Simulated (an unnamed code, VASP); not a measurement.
One calculation of SrRu3, two programs

The input INCAR:

```
PREC = Accurate
ENCUT = 500
EDIFF = 1E-6
ISMEAR = 0
SIGMA = 0.1
LREAL = False
LASPH = True
NELM = 120
ALGO = Normal
ISIF = 2
LWAVE = False
LCHARG = False
GGA = PE
NBANDS = 34
GGA_COMPAT = False
```

The input KPOINTS:

```
regular mesh
0
Gamma
  4 4 4
```

Contents of POSCAR:

```
SrRu3
1.0
    4.0750251600      0.0000000000      0.0000000000
    0.0000000000      4.0750251600      0.0000000000
    0.0000000000      0.0000000000      4.0750251600
Sr Ru
1 3
Direct
    0.0000000000      0.0000000000      0.0000000000
    0.5000000000      0.0000000000      0.5000000000
    0.0000000000      0.5000000000      0.5000000000
    0.5000000000      0.5000000000      0.0000000000
```

Input for the unnamed code:

```yaml
crystal:
  lattice:
    - [4.07502516, 0.0, 0.0]
    - [0.0, 4.07502516, 0.0]
    - [0.0, 0.0, 4.07502516]
  atoms:
    - { symbol: Sr, position: [0.0, 0.0, 0.0] }
    - { symbol: Ru, position: [0.5, 0.0, 0.5] }
    - { symbol: Ru, position: [0.0, 0.5, 0.5] }
    - { symbol: Ru, position: [0.5, 0.5, 0.0] }
basis:
  ecutwfc: 420
kpoints:
  mp_grid: { grid: [4, 4, 4] }
hamiltonian:
  xc: pbe
scf:
  occupations: { method: gaussian, width: 0.1 }
  lower_state_search: "off"
output:
  forces: true
  stress: true
  eigenvalues: true
```

Change from the starting cell: species swapped into the TmIn3 type (Pm-3m, No. 221).

Alike in both runs: task single point; functional PBE; k mesh 4 × 4 × 4; occupations gaussian, width 0.1 eV; no spin polarisation.

```csv
,VASP,unnamed code
version,VASP 6.6.1,unnamed code
potentials or method,"VASP PAW PBE potentials, release 64 (Sr_sv, Ru_pv)","scalar-relativistic, plane waves, PAW"
plane-wave cutoff (eV),500,420
valence electrons in the cell,52,58
```

VASP gave:

```
gap on the k mesh at the Fermi level (eV) : none
pressure (GPa)                            : 5.6
```

What did the unnamed code give for the same quantities?

gap on the k mesh at the Fermi level (eV): none; pressure (GPa): 4.9.

A gap of «none» marks a metal or a gap that the smearing closes. The functional is the same, so the differences come from potentials, cutoffs and numerics. VASP's potentials hold 52 valence electrons a cell and the unnamed code's 58, so a difference there can come from the potentials and not from the codes.

The k mesh is coarse, so the values compare programs but aren't converged.

Time and hardware:

|  | unnamed code | VASP |
| --- | --- | --- |
| wall time | 1.5 s | not given |
| run on | 1 thread | 1 core |
| processor | Arm Neoverse V1 | Intel Xeon 8259CL |
| launch command | `dft run input.yaml --threads 1 --pin off --max-ram 2048MiB --backend cpu --events-out ev --progress --plain --runs-dir out` | `mpirun -np 1 vasp_std > vasp.out` |

Each run was timed once on a shared host, so it is rough. A run may also have computed things that aren't shown. The unnamed code was a development build. These times show the scale of the cost.
